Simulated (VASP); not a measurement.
# HgS (F-43m) in VASP: elastic constants with LDA

Aim: the elastic constants of HgS with LDA.

Everything below comes from runs of VASP 6.6.1. Logs are shortened: lines on timing, memory, paths and dates and some standing lists are left out, and cuts for length are marked.

### Step 1. The cell of the first run

Symmetry: F-43m, No. 216, cubic system. Conventional cell: a = 5.355 Å, b = 5.355 Å, c = 5.355 Å, α = 90.00°, β = 90.00°, γ = 90.00°. Hg (site symmetry -43m) has 4 S at 2.32 Å within 3.1 Å. S (site symmetry -43m) has 4 Hg at 2.32 Å within 3.1 Å.

### Step 2. Elastic constants, LDA

The input, INCAR:

```
ALGO = Normal
EDIFF = 1E-8
ENCUT = 500
GGA = CA
GGA_COMPAT = False
IBRION = 6
ISIF = 3
ISMEAR = -1
LASPH = True
LCHARG = False
LREAL = False
LWAVE = False
NELM = 120
NFREE = 2
NSW = 1
POTIM = 0.015
PREC = Accurate
SIGMA = 0.05
```

The input, KPOINTS:

```
k-points
0
Gamma
  14 14 14
```

The input, POSCAR:

```
HgS
1.0
    0.0000000000      2.6776514337      2.6776514337
    2.6776514337      0.0000000000      2.6776514337
    2.6776514337      2.6776514337      0.0000000000
Hg S
1 1
Direct
    0.0000000000      0.0000000000      0.0000000000
    0.7500000000      0.7500000000      0.7500000000
```

Potentials or basis: VASP PAW LDA potentials, release 64 (Hg, S).

Run with:

```console
$ cat potpaw_LDA.64/Hg/POTCAR potpaw_LDA.64/S/POTCAR > POTCAR
$ mpirun -np 1 vasp_std > vasp.out
```

OUTCAR:

```text
EDIFF = 1E-8
   ENCUT = 500
   GGA = CA
   IBRION = 6
   ISIF = 3
   ISMEAR = -1
   LASPH = True
   LREAL = False
   NELM = 120
   NFREE = 2
   NSW = 1
   POTIM = 0.015
   PREC = Accurate

 ion  position               nearest neighbor table
   1  0.000  0.000  0.000-   2 2.32   2 2.32   2 2.32   2 2.32
   2  0.750  0.750  0.750-   1 2.32   1 2.32   1 2.32   1 2.32

  LATTYP: Found a face centered cubic cell.
 ALAT       =     5.3553028674

  Lattice vectors:

 A1 = (   0.0000000000,   2.6776514337,   2.6776514337)
 A2 = (   2.6776514337,   0.0000000000,   2.6776514337)
 A3 = (   2.6776514337,   2.6776514337,   0.0000000000)

Analysis of symmetry for initial positions (statically):
=====================================================================
 Subroutine PRICEL returns:
 Original cell was already a primitive cell.

 Routine SETGRP: Setting up the symmetry group for a
 face centered cubic supercell.

 Subroutine GETGRP returns: Found 24 space group operations
 (whereof 24 operations were pure point group operations)
 out of a pool of 48 trial point group operations.

The static configuration has the point symmetry T_d .

Analysis of symmetry for dynamics (positions and initial velocities):
=====================================================================
 Subroutine PRICEL returns:
 Original cell was already a primitive cell.

 Routine SETGRP: Setting up the symmetry group for a
 face centered cubic supercell.

 Subroutine GETGRP returns: Found 24 space group operations
 (whereof 24 operations were pure point group operations)
 out of a pool of 48 trial point group operations.

The dynamic configuration has the point symmetry T_d .

 Subroutine INISYM returns: Found 24 space group operations
 (whereof 24 operations are pure point group operations),
 and found     1 'primitive' translations

----------------------------------------------------------------------------------------

                                     Primitive cell

  volume of cell :      38.3965

  direct lattice vectors                    reciprocal lattice vectors
     0.000000000  2.677651434  2.677651434    -0.186730802  0.186730802  0.186730802
     2.677651434  0.000000000  2.677651434     0.186730802 -0.186730802  0.186730802
     2.677651434  2.677651434  0.000000000     0.186730802  0.186730802 -0.186730802

  length of vectors
     3.786770973  3.786770973  3.786770973     0.323427237  0.323427237  0.323427237

  position of ions in fractional coordinates (direct lattice)
     0.000000000  0.000000000  0.000000000
     0.750000000  0.750000000  0.750000000

  ion indices of the primitive-cell ions
   primitive index   ion index
                 1           1
                 2           2

----------------------------------------------------------------------------------------

 KPOINTS: k-points

Automatic generation of k-mesh.
 Grid dimensions read from file:
 generate k-points for:   14   14   14

 Generating k-lattice:

[... 105 lines left out ...]
  ext. energy  EPLUGINS =         0.00000000
  ---------------------------------------------------
  free energy    TOTEN  =        -5.11582946 eV

  energy without entropy =       -5.11567382  energy(sigma->0) =       -5.11575164

------------------------ aborting loop because EDIFF is reached ----------------------------------------

  FORCE on cell =-STRESS in cart. coord.  units (eV):
  Direction    XX          YY          ZZ          XY          YZ          ZX
  --------------------------------------------------------------------------------------
  -------------------------------------------------------------------------------------
  Total        7.5818875      7.5818875      7.5818875     -0.0000000      0.0000000     -0.0000000
  in kB      316.3703669    316.3703669    316.3703669     -0.0000000      0.0000000     -0.0000000
  external PRESSURE =     316.3703669 kB  Pullay stress =       0.0000000 kB
[... 89 lines left out ...]
  FREE ENERGIE OF THE ION-ELECTRON SYSTEM (eV)
  ---------------------------------------------------
  free  energy   TOTEN  =        -4.9970877088 eV

  energy  without entropy=       -4.9969381569  energy(sigma->0) =       -4.99701293

[... ionic steps 4 to 14 ...]

--------------------------------------- Ionic step       15  -------------------------------------------

 number of electron      18.0000001 magnetization

------------------------ aborting loop because EDIFF is reached ----------------------------------------
[... 67 lines left out ...]
--------------------------------------- Ionic step       17  -------------------------------------------

 number of electron      18.0000002 magnetization

 Free energy of the ion-electron system (eV)
  ---------------------------------------------------
  ext. energy  EPLUGINS =         0.00000000
  ---------------------------------------------------
  free energy    TOTEN  =        -5.11472802 eV

  energy without entropy =       -5.11457428  energy(sigma->0) =       -5.11465115

 E-fermi :   5.3783     XC(G=0): -10.9895

 val. band max:        5.2997546269   @ k =   0.0000   0.0000   0.0000
 cond. band min:       5.7340841066   @ k =   0.0714   0.0000   0.0000
 fundamental gap:      0.4343294797
 Fermi energy:         5.3783249824

 k-point     1 :       0.0000    0.0000    0.0000
  band No.  band energies     occupation
      1     -10.5473      2.00000
      2      -4.1448      2.00000
      3      -4.1140      2.00000
      4      -4.0823      2.00000
      5      -2.5695      2.00000
      6      -2.5688      2.00000
      7       4.9414      1.99968
      8       5.2635      1.81728
      9       5.2874      1.72094
     10       5.2998      1.65597
     11      10.5402      0.00000
     12      10.5418      0.00000
     13      10.5450      0.00000
[... 354 lines left out ...]
  band No.  band energies     occupation
      1     -10.0085      2.00000
      2      -4.1357      2.00000
      3      -3.8015      2.00000
      4      -3.7842      2.00000
      5      -2.6790      2.00000
      6      -2.4498      2.00000
      7       1.7777      2.00000
      8       3.7040      2.00000
      9       3.7883      2.00000
     10       7.5738      0.00000
     11       9.3988      0.00000
     12      11.5760      0.00000
     13      12.1066      0.00000

 [... further k-points ...]
[... 5 lines left out ...]
  --------------------------------------------------------------------------------------
  -------------------------------------------------------------------------------------
  Total        7.5801712      7.5874348      7.5874348      0.0000000     -0.3077780      0.0000000
  in kB      316.2987487    316.6018410    316.6018410      0.0000000    -12.8426929      0.0000000
  external PRESSURE =     316.5008102 kB  Pullay stress =       0.0000000 kB
[... 17 lines left out ...]
  FREE ENERGIE OF THE ION-ELECTRON SYSTEM (eV)
  ---------------------------------------------------
  free  energy   TOTEN  =        -5.1147280171 eV

  energy  without entropy=       -5.1145742850  energy(sigma->0) =       -5.11465115

 INTERNAL STRAIN TENSORS FROM STRAINED CELLS
 ============================================

 INTERNAL STRAIN TENSOR FOR ION    1 for displacements in x,y,z  (eV/Angst):
          X           Y           Z          XY          YZ          ZX
  --------------------------------------------------------------------------------
  x     0.00000     0.00000    -0.00000     0.00000   -20.51618     0.00000
  y    -0.00000     0.00000    -0.00000     0.00000    -0.00000   -20.51628
  z    -0.00000    -0.00000     0.00000   -20.51524    -0.00000     0.00000

 INTERNAL STRAIN TENSORS FROM DISPLACED ATOMS
 ============================================

 INTERNAL STRAIN TENSOR FOR ION    1 for displacements in x,y,z  (eV/Angst):
          X           Y           Z          XY          YZ          ZX
  --------------------------------------------------------------------------------
  x    -0.00000    -0.00000    -0.00000     0.00000   -20.50112     0.00000
  y     0.00000    -0.00000     0.00000     0.00000     0.00000   -20.50112
  z    -0.00000    -0.00000    -0.00000   -20.50112     0.00000     0.00000

 INTERNAL STRAIN TENSOR FOR ION    2 for displacements in x,y,z  (eV/Angst):
          X           Y           Z          XY          YZ          ZX
  --------------------------------------------------------------------------------
  x     0.00000    -0.00000    -0.00000     0.00000    20.50599     0.00000
  y     0.00000     0.00000     0.00000     0.00000     0.00000    20.50599
  z    -0.00000    -0.00000     0.00000    20.50599     0.00000     0.00000

 Eigenvectors and eigenvalues of the dynamical matrix
 ----------------------------------------------------

   1 f  =    9.302719 THz    58.450710 2PiTHz  310.305321 cm-1    38.472939 meV
             X         Y         Z           dx          dy          dz
      0.000000  0.000000  0.000000     0.355319    0.107545    0.000000
      4.016477  4.016477  4.016477    -0.888722   -0.268991    0.000000
[... 21 lines left out ...]
   6 f/i=    0.000111 THz     0.000696 2PiTHz    0.003696 cm-1     0.000458 meV
             X         Y         Z           dx          dy          dz
      0.000000  0.000000  0.000000     0.000038   -0.088848   -0.924277
      4.016477  4.016477  4.016477     0.000015   -0.035522   -0.369535

--------------------------------------------------------------------------------------------------------

 ELASTIC MODULI CONTR FROM IONIC RELAXATION (kBar)
 Direction    XX          YY          ZZ          XY          YZ          ZX
 --------------------------------------------------------------------------------
 XX          -0.0000     -0.0000     -0.0000     -0.0000     -0.0000      0.0000
 YY          -0.0000     -0.0000     -0.0000     -0.0000     -0.0000     -0.0000
 ZZ          -0.0000     -0.0000     -0.0000     -0.0000     -0.0000      0.0000
 XY          -0.0000     -0.0000     -0.0000  -1791.9647      0.0000     -0.0000
 YZ          -0.0000     -0.0000     -0.0000      0.0000  -1791.9647      0.0000
 ZX           0.0000     -0.0000      0.0000     -0.0000      0.0000  -1791.9647
 --------------------------------------------------------------------------------

 TOTAL ELASTIC MODULI (kBar)
 Direction    XX          YY          ZZ          XY          YZ          ZX
 --------------------------------------------------------------------------------
 XX        1523.5222   1776.7219   1776.7219     -0.0000     -0.0000      0.0000
 YY        1776.7219   1523.5222   1776.7219     -0.0000     -0.0000     -0.0000
 ZZ        1776.7219   1776.7219   1523.5222     -0.0000     -0.0000      0.0000
 XY          -0.0000     -0.0000     -0.0000   -347.0859      0.0000      0.0000
 YZ          -0.0000     -0.0000     -0.0000      0.0000   -347.0859      0.0000
 ZX           0.0000     -0.0000      0.0000      0.0000      0.0000   -347.0859
 --------------------------------------------------------------------------------
```

Wall time 46 min (1 thread of Oxide Virtual Turin-like, shared host); peak memory 0.6 GiB.

What came out:

```yaml
Elastic_constants_C11_C12_C44: 184, 209, -35 GPa
Voigt_bulk_modulus: 201 GPa
Highest_phonon_frequency_at_Γ_LO-TO_splitting_left_out: 310 cm⁻¹
```

Phonon frequencies in cm⁻¹ (negative: imaginary):
| q point | frequencies |
| --- | --- |
| (0.000, 0.000, 0.000) | 0 0 0 310 310 310 |

Elastic tensor in Voigt notation (GPa, in the Cartesian axes of the cell as first typed):
```
184 209 209   0   0   0
209 184 209   0   0   0
209 209 184   0   0   0
  0   0   0 -35   0   0
  0   0   0   0 -35   0
  0   0   0   0   0 -35
```

Clamped-ion elastic tensor (GPa):
```
184 209 209   0   0   0
209 184 209   0   0   0
209 209 184   0   0   0
  0   0   0 144   0   0
  0   0   0   0 144   0
  0   0   0   0   0 144
```

On the elastic constants: the cell is under a pressure of 31.6 GPa, the mean of the first three numbers on OUTCAR's first "in kB" line. By convention, VASP's IBRION = 6 tables give the curvature of the energy in logarithmic strain, while the moduli and stability follow from the slopes of stress against strain. In a stressed cell the two differ by the pressure in the nine constants of the upper-left block (C11, C12, …, C33). So 31.6 GPa was added to those nine, and the others, such as C44, are unchanged. That makes C11 184 GPa in place of 152, and the Voigt bulk modulus 201 GPa in place of 169. The table in the OUTCAR excerpt is as VASP printed it.

Caveat: the cell is under stress, which shifts elastic constants; the elastic tensor has a negative eigenvalue, so either the cell is unstable as it stands or the mesh is too thin; spin-orbit coupling is left out, which moves the levels of the heavy elements.
